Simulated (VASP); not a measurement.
# PbF2 (Fm-3m) in VASP: notebook

PbF2 is run at these levels: PBE, r2SCAN; tasks: single point.

All numbers are computed with VASP 6.6.1; they aren't measurements. Logs are shortened: lines on timing, memory, paths and dates and some standing lists are left out, and cuts for length are marked.

## Step 1: The cell of the first run

The structure is cubic, space group Fm-3m (No. 225). Conventional cell: a = 5.927 Å, b = 5.927 Å, c = 5.927 Å, α = 90.00°, β = 90.00°, γ = 90.00°. Within 3.4 Å of Pb (site symmetry m-3m) lie 8 F at 2.57 Å. F (site symmetry -43m) has 4 Pb at 2.57 Å and 6 F at 2.96 Å within 3.4 Å.

## Step 2: Single point, PBE

Contents of INCAR:

```
SYSTEM = PbF2
PREC = Accurate
ENCUT = 600
EDIFF = 1E-6
ISMEAR = 0
SIGMA = 0.05
LREAL = .FALSE.
LASPH = .TRUE.
NELM = 120
ALGO = Normal
ISIF = 2
LWAVE = .FALSE.
LCHARG = .FALSE.
GGA = PE
NBANDS = 21
GGA_COMPAT = .FALSE.
```

Contents of KPOINTS:

```
regular mesh
0
G
  6 6 6
  0 0 0
```

Contents of POSCAR:

```
PbF2
1.0
    0.0000000000      2.9636600000      2.9636600000
    2.9636600000      0.0000000000      2.9636600000
    2.9636600000      2.9636600000      0.0000000000
Pb F
1 2
Direct
    0.0000000000      0.0000000000      0.0000000000
    0.2500000000      0.2500000000      0.2500000000
    0.7500000000      0.7500000000      0.7500000000
```

Potentials or basis: VASP PAW PBE potentials, release 64 (Pb_d, F).

Launch:

```console
cat potpaw_PBE.64/Pb_d/POTCAR potpaw_PBE.64/F/POTCAR > POTCAR
mpirun -np 1 vasp_std > vasp.out
```

OUTCAR:

```text
SYSTEM = PbF2
   PREC = Accurate
   ENCUT = 600
   EDIFF = 1E-6
   ISMEAR = 0
   LREAL = .FALSE.
   LASPH = .TRUE.
   NELM = 120
   ISIF = 2
   GGA = PE

 ion  position               nearest neighbor table
   1  0.000  0.000  0.000-   3 2.57   3 2.57   3 2.57   2 2.57   2 2.57   2 2.57   3 2.57   2 2.57

   2  0.250  0.250  0.250-   1 2.57   1 2.57   1 2.57   1 2.57
   3  0.750  0.750  0.750-   1 2.57   1 2.57   1 2.57   1 2.57

  LATTYP: Found a face centered cubic cell.
 ALAT       =     5.9273200000

  Lattice vectors:

 A1 = (   0.0000000000,   2.9636600000,   2.9636600000)
 A2 = (   2.9636600000,   0.0000000000,   2.9636600000)
 A3 = (   2.9636600000,   2.9636600000,   0.0000000000)

Analysis of symmetry for initial positions (statically):
=====================================================================
 Subroutine PRICEL returns:
 Original cell was already a primitive cell.

 Routine SETGRP: Setting up the symmetry group for a
 face centered cubic supercell.

 Subroutine GETGRP returns: Found 48 space group operations
 (whereof 48 operations were pure point group operations)
 out of a pool of 48 trial point group operations.

The static configuration has the point symmetry O_h .

Analysis of symmetry for dynamics (positions and initial velocities):
=====================================================================
 Subroutine PRICEL returns:
 Original cell was already a primitive cell.

 Routine SETGRP: Setting up the symmetry group for a
 face centered cubic supercell.

 Subroutine GETGRP returns: Found 48 space group operations
 (whereof 48 operations were pure point group operations)
 out of a pool of 48 trial point group operations.

The dynamic configuration has the point symmetry O_h .

 Subroutine INISYM returns: Found 48 space group operations
 (whereof 48 operations are pure point group operations),
 and found     1 'primitive' translations

----------------------------------------------------------------------------------------

                                     Primitive cell

  volume of cell :      52.0613

  direct lattice vectors                    reciprocal lattice vectors
     0.000000000  2.963660000  2.963660000    -0.168710311  0.168710311  0.168710311
     2.963660000  0.000000000  2.963660000     0.168710311 -0.168710311  0.168710311
     2.963660000  2.963660000  0.000000000     0.168710311  0.168710311 -0.168710311

  length of vectors
     4.191248166  4.191248166  4.191248166     0.292214830  0.292214830  0.292214830

  position of ions in fractional coordinates (direct lattice)
     0.000000000  0.000000000  0.000000000
     0.250000000  0.250000000  0.250000000
     0.750000000  0.750000000  0.750000000

  ion indices of the primitive-cell ions
   primitive index   ion index
                 1           1
                 2           2
                 3           3

----------------------------------------------------------------------------------------

 KPOINTS: regular mesh

Automatic generation of k-mesh.
 Grid dimensions read from file:
 generate k-points for:    6    6    6

 Generating k-lattice:

  Cartesian coordinates                     Fractional coordinates (reciprocal lattice)
    -0.028118385  0.028118385  0.028118385     0.166666667  0.000000000  0.000000000
     0.028118385 -0.028118385  0.028118385     0.000000000  0.166666667  0.000000000
     0.028118385  0.028118385 -0.028118385     0.000000000  0.000000000  0.166666667

  Length of vectors
     0.048702472  0.048702472  0.048702472

  Shift w.r.t. Gamma in fractional coordinates (k-lattice)
     0.000000000  0.000000000  0.000000000

 Subroutine IBZKPT returns following result:
 ===========================================

 Found     16 irreducible k-points:

 Following reciprocal coordinates:
            Coordinates               Weight
  0.000000  0.000000  0.000000      1.000000
  0.166667  0.000000  0.000000      8.000000
  0.333333  0.000000  0.000000      8.000000
  0.500000  0.000000  0.000000      4.000000
  0.166667  0.166667  0.000000      6.000000
  0.333333  0.166667  0.000000     24.000000
[... 8 lines left out ...]
 -0.333333  0.333333  0.166667     24.000000
 -0.333333  0.500000  0.166667     12.000000
   k-points           NKPTS =     16   k-points in BZ     NKDIM =     16   number of bands    NBANDS=     21
   number of dos      NEDOS =    301   number of ions     NIONS =      3
   total plane-waves  NPLWV =  46656
   dimension x,y,z NGX =    36 NGY =   36 NGZ =   36
   dimension x,y,z NGXF=    72 NGYF=   72 NGZF=   72
   ions per type =               1   2
   NGX,Y,Z   is equivalent  to a cutoff of  14.28, 14.28, 14.28 a.u.
   NGXF,Y,Z  is equivalent  to a cutoff of  28.56, 28.56, 28.56 a.u.
 SYSTEM =  PbF2
   PREC   = accura    normal or accurate (medium, high low for compatibility)
   ISTART =      0    job   : 0-new  1-cont  2-samecut
   ICHARG =      2    charge: 1-file 2-atom 10-const
   ISPIN  =      1    spin polarized calculation?
   LNONCOLLINEAR =      F non collinear calculations
   LSORBIT =      F    spin-orbit coupling
   LASPH  =      T    aspherical Exc in radial PAW
   ENCUT  =  600.0 eV  44.10 Ry    6.64 a.u.   8.37  8.37  8.37*2*pi/ulx,y,z
   NELM   =    120;   NELMIN=  2; NELMDL= -5     # of ELM steps
   EDIFF  = 0.1E-05   stopping-criterion for ELM
   LREAL  =      F    real-space projection
   EDIFFG = 0.1E-04   stopping-criterion for IOM
   NSW    =      0    number of steps for IOM
   IBRION =     -1    ionic relax: 0-MD 1-quasi-New 2-CG
   NFREE  =      0    steps in history (QN), initial steepest desc. (CG)
   ISIF   =      2    stress and relaxation
   ISYM   =      2    0-nonsym 1-usesym 2-fastsym
   POTIM  = 0.5000    time-step for ionic-motion
   TEBEG  =    0.0;   TEEND  =   0.0 temperature during run
   PSTRESS=    0.0 pullay stress
   NELECT =      28.0000    total number of electrons
   NUPDOWN=      -1.0000    fix difference up-down
   EMIN   =  10.00;   EMAX   =-10.00  energy-range for DOS
   EFERMI =   0.00;   METHOD = LEGACY
   ISMEAR =     0;   SIGMA  =   0.05  broadening in eV -4-tet -1-fermi 0-gaus
   EFERMI_NEDOS =   21; number of points for ismear=-14 and -15
   IALGO  =     38    algorithm
   IMIX   =      4    mixing-type and parameters
     AMIX     =   0.40;   BMIX     =  1.00
     AMIX_MAG =   1.60;   BMIX_MAG =  1.00
  volume/ion in A,a.u.               =      17.35       117.11
  Fermi-wavevector in a.u.,A,eV,Ry     =   1.331340  2.515869 24.115883  1.772467
  Thomas-Fermi vector in A             =   2.460359
   LORBIT       =      0    0 simple, 1 ext, 2 COOP (PROOUT), +10 PAW based schemes
   GGA     = PE    functional components
   LHFCALC =     F    Hartree Fock is set to
   AEXX    =    0.0000 exact exchange contribution
   IVDW    =     0    specifies the selected vdW correction
   LEPSILON=     F    determine dielectric tensor
   LRPA    =     F    only Hartree local field effects (RPA)
 non-spin polarized calculation
 Gauss-broadening in eV      SIGMA  =   0.05
  energy-cutoff  :      600.00
  volume of cell :       52.06
 maximum number of plane-waves:      1807
 NGX is ok and might be reduce to    36

 number of electron      28.0000008 magnetization

 Free energy of the ion-electron system (eV)
  ---------------------------------------------------
  ext. energy  EPLUGINS =         0.00000000
  ---------------------------------------------------
  free energy    TOTEN  =       -14.33741495 eV

  energy without entropy =      -14.33741495  energy(sigma->0) =      -14.33741495

 E-fermi :   2.1086     XC(G=0):  -9.4061

 val. band max:        1.8654670898   @ k =  -0.3333   0.3333   0.1667
 cond. band min:       6.3047774464   @ k =   0.5000   0.5000   0.0000
 fundamental gap:      4.4393103566
 Fermi energy:         2.1086120814

 k-point     1 :       0.0000    0.0000    0.0000
  band No.  band energies     occupation
      1     -19.2100      2.00000
      2     -18.5908      2.00000
      3     -12.5487      2.00000
      4     -12.5487      2.00000
      5     -12.5487      2.00000
      6     -12.4922      2.00000
[... 13 lines left out ...]
     20      17.0387      0.00000
     21      19.3932      0.00000

 k-point     2 :       0.1667    0.0000    0.0000
  band No.  band energies     occupation
      1     -19.1581      2.00000
      2     -18.6377      2.00000
      3     -12.5388      2.00000
      4     -12.5388      2.00000
      5     -12.4943      2.00000
      6     -12.4913      2.00000
[... 13 lines left out ...]
     20      16.4063      0.00000
     21      18.4106      0.00000

 k-point     3 :       0.3333    0.0000    0.0000
  band No.  band energies     occupation
      1     -19.0342      2.00000
      2     -18.7482      2.00000
      3     -12.5314      2.00000
      4     -12.5314      2.00000
      5     -12.4768      2.00000
      6     -12.4768      2.00000
[... 13 lines left out ...]
     20      15.8031      0.00000
     21      16.8277      0.00000

 k-point     4 :       0.5000    0.0000    0.0000
  band No.  band energies     occupation
      1     -18.9233      2.00000
      2     -18.8506      2.00000
      3     -12.5327      2.00000
      4     -12.5327      2.00000
      5     -12.4644      2.00000
      6     -12.4644      2.00000
[... 13 lines left out ...]
     20      15.6358      0.00000
     21      16.1371      0.00000

 k-point     5 :       0.1667    0.1667    0.0000
  band No.  band energies     occupation
      1     -19.1425      2.00000
      2     -18.6511      2.00000
      3     -12.5274      2.00000
      4     -12.5274      2.00000
      5     -12.5003      2.00000
      6     -12.4880      2.00000
[... 13 lines left out ...]
     20      17.2925      0.00000
     21      18.4219      0.00000

 k-point     6 :       0.3333    0.1667    0.0000
  band No.  band energies     occupation
      1     -19.0483      2.00000
      2     -18.7329      2.00000
      3     -12.5161      2.00000
      4     -12.5143      2.00000
      5     -12.4908      2.00000
      6     -12.4742      2.00000
[... 13 lines left out ...]
     20      17.0587      0.00000
     21      17.9853      0.00000

 k-point     7 :       0.5000    0.1667    0.0000
  band No.  band energies     occupation
      1     -18.9317      2.00000
      2     -18.8374      2.00000
      3     -12.5178      2.00000
      4     -12.5158      2.00000
      5     -12.4644      2.00000
      6     -12.4570      2.00000
[... 13 lines left out ...]
     20      17.1777      0.00000
     21      17.8367      0.00000

 k-point     8 :      -0.3333    0.1667    0.0000
  band No.  band energies     occupation
      1     -18.9671      2.00000
      2     -18.8054      2.00000
      3     -12.5160      2.00000
      4     -12.5153      2.00000
      5     -12.4812      2.00000
      6     -12.4496      2.00000
[... 13 lines left out ...]
     20      16.9256      0.00000
     21      18.3262      0.00000

 k-point     9 :      -0.1667    0.1667    0.0000
  band No.  band energies     occupation
      1     -19.0845      2.00000
      2     -18.7024      2.00000
      3     -12.5247      2.00000
      4     -12.5192      2.00000
      5     -12.4973      2.00000
      6     -12.4747      2.00000
[... 13 lines left out ...]
     20      16.4449      0.00000
     21      18.9003      0.00000

 k-point    10 :       0.3333    0.3333    0.0000
  band No.  band energies     occupation
      1     -19.0032      2.00000
      2     -18.7675      2.00000
      3     -12.5183      2.00000
      4     -12.4834      2.00000
      5     -12.4834      2.00000
      6     -12.4740      2.00000
[... 13 lines left out ...]
     20      17.9957      0.00000
     21      19.3010      0.00000

 k-point    11 :       0.5000    0.3333    0.0000
  band No.  band energies     occupation
      1     -18.9345      2.00000
      2     -18.8250      2.00000
      3     -12.5207      2.00000
      4     -12.4819      2.00000
      5     -12.4643      2.00000
      6     -12.4482      2.00000
[... 13 lines left out ...]
     20      17.6839      0.00000
     21      18.8237      0.00000

 k-point    12 :      -0.3333    0.3333    0.0000
  band No.  band energies     occupation
      1     -18.8895      2.00000
      2     -18.8708      2.00000
      3     -12.5124      2.00000
      4     -12.4854      2.00000
      5     -12.4808      2.00000
      6     -12.3995      2.00000
[... 13 lines left out ...]
     20      17.8102      0.00000
     21      18.5644      0.00000

 k-point    13 :       0.5000    0.5000    0.0000
  band No.  band energies     occupation
      1     -18.9311      2.00000
      2     -18.8238      2.00000
      3     -12.5283      2.00000
      4     -12.4680      2.00000
      5     -12.4609      2.00000
      6     -12.4609      2.00000
[... 13 lines left out ...]
     20      18.5815      0.00000
     21      19.1929      0.00000

 k-point    14 :       0.5000    0.3333    0.1667
  band No.  band energies     occupation
      1     -18.9656      2.00000
      2     -18.8023      2.00000
      3     -12.5133      2.00000
      4     -12.4891      2.00000
      5     -12.4875      2.00000
      6     -12.4433      2.00000
[... 13 lines left out ...]
     20      17.7922      0.00000
     21      18.5972      0.00000

 k-point    15 :      -0.3333    0.3333    0.1667
  band No.  band energies     occupation
      1     -18.8892      2.00000
      2     -18.8710      2.00000
      3     -12.5118      2.00000
      4     -12.4923      2.00000
      5     -12.4689      2.00000
      6     -12.4162      2.00000
[... 13 lines left out ...]
     20      18.4243      0.00000
     21      18.4613      0.00000

 k-point    16 :      -0.3333    0.5000    0.1667
  band No.  band energies     occupation
      1     -18.9045      2.00000
      2     -18.8508      2.00000
      3     -12.5178      2.00000
      4     -12.4777      2.00000
      5     -12.4608      2.00000
      6     -12.4271      2.00000
[... 13 lines left out ...]
     20      17.2340      0.00000
     21      18.5195      0.00000

------------------------ aborting loop because EDIFF is reached ----------------------------------------

  FORCE on cell =-STRESS in cart. coord.  units (eV):
  Direction    XX          YY          ZZ          XY          YZ          ZX
  --------------------------------------------------------------------------------------
  -------------------------------------------------------------------------------------
  Total        0.7918446      0.7918446      0.7918446     -0.0000000      0.0000000      0.0000000
  in kB       24.3688713     24.3688713     24.3688713     -0.0000000      0.0000000      0.0000000
  external PRESSURE =      24.3688713 kB  Pullay stress =       0.0000000 kB

 VOLUME and BASIS-vectors are now :
 -----------------------------------------------------------------------------
  energy-cutoff  :      600.00
  volume of cell :       52.06
      direct lattice vectors                 reciprocal lattice vectors
     0.000000000  2.963660000  2.963660000    -0.168710311  0.168710311  0.168710311
     2.963660000  0.000000000  2.963660000     0.168710311 -0.168710311  0.168710311
     2.963660000  2.963660000  0.000000000     0.168710311  0.168710311 -0.168710311

 POSITION                                       TOTAL-FORCE (eV/Angst)
 -----------------------------------------------------------------------------------
      0.00000      0.00000      0.00000         0.000000      0.000000      0.000000
      1.48183      1.48183      1.48183        -0.000000      0.000000     -0.000000
      4.44549      4.44549      4.44549         0.000000     -0.000000      0.000000
 -----------------------------------------------------------------------------------
    total drift:                                0.000000      0.000000      0.000000

  FREE ENERGIE OF THE ION-ELECTRON SYSTEM (eV)
  ---------------------------------------------------
  free  energy   TOTEN  =       -14.3374149540 eV

  energy  without entropy=      -14.3374149540  energy(sigma->0) =      -14.33741495
```

Run time: 34 s. Hardware: 1 thread of Intel Xeon 8481C, shared host; peak memory 0.2 GiB.

What came out:

```yaml
Free_energy: -14.3374 eV
Pressure: 2.4 GPa
Band_gap_on_the_k_mesh: 4.44 eV (least direct gap 4.56 eV)
```

Levels at points of the mesh, in eV from the valence-band top:
```tsv
k point	band 10	band 11	band 12	band 13	band 14	band 15	band 16	band 17	band 18	band 19
(0.00, 0.00, 0.00)	-2.45	-2.45	-1.96	-1.96	-1.96	6.80	6.80	6.80	10.67	15.17
(0.50, 0.00, 0.00)	-2.66	-2.66	-2.12	-2.12	-0.01	5.05	7.69	7.69	13.24	13.77
(0.50, 0.50, 0.00)	-3.53	-1.53	-1.53	-1.53	-0.12	4.44	7.92	7.92	8.98	14.22
```

Caveat: spin-orbit coupling is left out, which moves the levels of the heavy elements. A k mesh can miss the band edges.

(Part 1 of 2 ends here.)
